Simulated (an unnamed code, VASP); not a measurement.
Two plane-wave programs on Ti3PO6

```
CELL_PARAMETERS angstrom
0.00000 3.67638 3.67638
3.67638 0.00000 3.67638
3.67638 3.67638 0.00000
ATOMIC_POSITIONS crystal
Ti 0.75000 0.75000 0.75000
Ti 0.25000 0.25000 0.25000
Ti 0.50000 0.50000 0.50000
P 0.00000 0.00000 0.00000
O 0.76907 0.23093 0.23093
O 0.23093 0.23093 0.76907
O 0.23093 0.76907 0.76907
O 0.23093 0.76907 0.23093
O 0.76907 0.23093 0.76907
O 0.76907 0.76907 0.23093
```

Change from the starting cell: species swapped into the Rb3TbCl6 type (Fm-3m, No. 225).

Alike in both runs: functional PBE; k mesh 4 × 4 × 4; occupations gaussian, width 0.1 eV; collinear spin.

The unnamed code relaxed the structure, and its values are those at the end. VASP's run is a single point on that final structure, the one shown.

|  | VASP | unnamed code |
| --- | --- | --- |
| version | VASP 6.6.1 | unnamed code |
| potentials or method | VASP PAW PBE potentials, release 64 (Ti_sv, P, O) | scalar-relativistic, plane waves, PAW |
| plane-wave cutoff (eV) | 520 | 420 |
| valence electrons in the cell | 77 | 77 |

```csv
,VASP,unnamed code,unnamed code less VASP
gap on the k mesh at the Fermi level (eV),none,none,-
pressure (GPa),0.0,0.0,0.00
rms of the force components (eV/Å),0.025,0.000,-0.0245
net moment per atom (μB),0.49,0.49,0.000
size of the moment on the site where the two differ most (μB),0.81,0.63,-0.190
```

Site moments also hang on the region over which each program counts them. A gap of «none» marks a metal or a gap that the smearing closes. The functional is the same, so the differences come from potentials, cutoffs and numerics.

The k mesh is coarse, so the values compare programs but aren't converged.

Run times:

- unnamed code: 151 s of wall time on 1 thread of an Intel Xeon at 2.5 GHz (Skylake/Cascade Lake), started by `dft run input.yaml --threads 1 --pin off --max-ram 2560MiB --backend cpu --events-out ev --progress --plain --runs-dir out`.

Each time is that of a single run on a shared host, so it is rough. The unnamed code's time covers its whole relaxation, of 8 steps. The unnamed code was a development build.
